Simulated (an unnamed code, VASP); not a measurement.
Au: VASP beside the unnamed code

File INCAR:

```
SYSTEM = Au
  PREC = Accurate
  ENCUT = 520
  EDIFF = 1E-7
  ISMEAR = -1
  SIGMA = 0.1
  LREAL = .False.
  LASPH = .True.
  NELM = 100
  ALGO = Normal
  ISIF = 2
  LWAVE = .False.
  LCHARG = .False.
  NBANDS = 24
```

File KPOINTS:

```
Automatic mesh
0
Gamma
  11 11 15
  0 0 0
```

Contents of POSCAR:

```
Au
1.0
    4.5494072713      0.0000000000      0.0000000000
   -2.2747036357      3.9399022691      0.0000000000
    0.0000000000      0.0000000000      2.7173970015
Au
3
Direct
    1.0000000000      1.0000000000      0.0000000000
    0.3333333333      0.6666666667      0.5000000000
    0.6666666667      0.3333333333      0.5000000000
```

Input for the unnamed code:

```yaml
crystal:
  lattice:
    - [4.5494072713, 0.0, 0.0]
    - [-2.2747036357, 3.9399022691, 0.0]
    - [0.0, 0.0, 2.7173970015]
  atoms:
    - { symbol: Au, position: [1.0, 1.0, 0.0] }
    - { symbol: Au, position: [0.3333333333, 0.6666666667, 0.5] }
    - { symbol: Au, position: [0.6666666667, 0.3333333333, 0.5] }
hamiltonian:
  xc: lda
  pseudopotentials:
    kind: paw
    paw:
      Au: "pseudopotentials/Au.paw"
basis:
  ecutwfc: 420
  fft_grid_basis: typed
kpoints:
  mp_grid: { grid: [11, 11, 15], shift: [0, 0, 0] }
magnetization:
  spin_polarized: false
scf:
  occupations: { method: fermi_dirac, width: 0.1 }
output:
  stress: true
```

Alike in both runs: task single point; functional LDA; k mesh 11 × 11 × 15; occupations fermi-dirac, width 0.1 eV; no spin polarisation.

```csv
,VASP,unnamed code
version,VASP 6.6.1,unnamed code
potentials or method,"VASP PAW LDA potentials, release 64 (Au)","plane waves (420 eV) with PAW, scalar-relativistic"
plane-wave cutoff (eV),520,420
valence electrons in the cell,33,57
```

```tsv
	VASP	unnamed code	unnamed code less VASP
pressure (GPa)	8.9	8.4	-0.54
traceless stress, the component that is largest in VASP (GPa)	-0.70	-0.75	-0.055
```

The unnamed code warns that its potentials were made for another functional, while VASP's fit it. LDA's correlation is that of Perdew and Zunger in VASP and of Perdew and Wang (1992) in the unnamed code. VASP's potentials hold 33 valence electrons a cell and the unnamed code's 57, so a difference there can come from the potentials and not from the codes.

Spin-orbit coupling is off throughout.
